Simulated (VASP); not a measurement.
Write the native input for VASP 6.6.1 that does the following.

```
Task                   : single point
Functional             : LDA
Potentials or basis    : VASP PAW LDA potentials, release 64 (Zn, O)
Cutoff                 : 520 eV
k mesh                 : 12 × 12 × 1
Occupations            : gaussian, width 0.02 eV
Spin                   : no spin polarisation
Dipole correction      : yes
Further INCAR settings : ALGO = Normal; EDIFF = 1e-06; NBANDS = 16; NELMDL = -8
```

The structure of ZnO lies in POSCAR:

```
ZnO
1.0
    3.2840000000      0.0000000000      0.0000000000
   -1.6420000000      2.8440274260      0.0000000000
    0.0000000000      0.0000000000     28.0000000000
Zn O
1 1
Direct
    0.3333333333      0.6666666667      0.5127500000
    0.6666666667      0.3333333333      0.4872500000
```

One way to write it, as run:

INCAR

```
ALGO = Normal ; DIPOL = 0.5 0.5 0.500
EDIFF = 1E-6 ; ENCUT = 520
GGA = CA ; GGA_COMPAT = F
IDIPOL = 3 ; ISIF = 2
ISMEAR = 0 ; LASPH = T
LCHARG = F ; LDIPOL = T
LREAL = F ; LWAVE = F
NBANDS = 16 ; NELM = 120
NELMDL = -8 ; PREC = Accurate
SIGMA = 0.02
```

KPOINTS

```
k-points
0
Gamma
  12 12 1
```

Potentials or basis: VASP PAW LDA potentials, release 64 (Zn, O).

Run with:

```console
$ cat potpaw_LDA.64/Zn/POTCAR potpaw_LDA.64/O/POTCAR > POTCAR
$ mpirun -np 1 vasp_std > vasp.out
```

It gave:

* Largest force: 3.211 eV/Å
* Band gap on the k mesh: 1.07 eV

It took 2.2 min on 1 thread of Intel Xeon 8481C (shared host), peak memory 0.3 GiB.
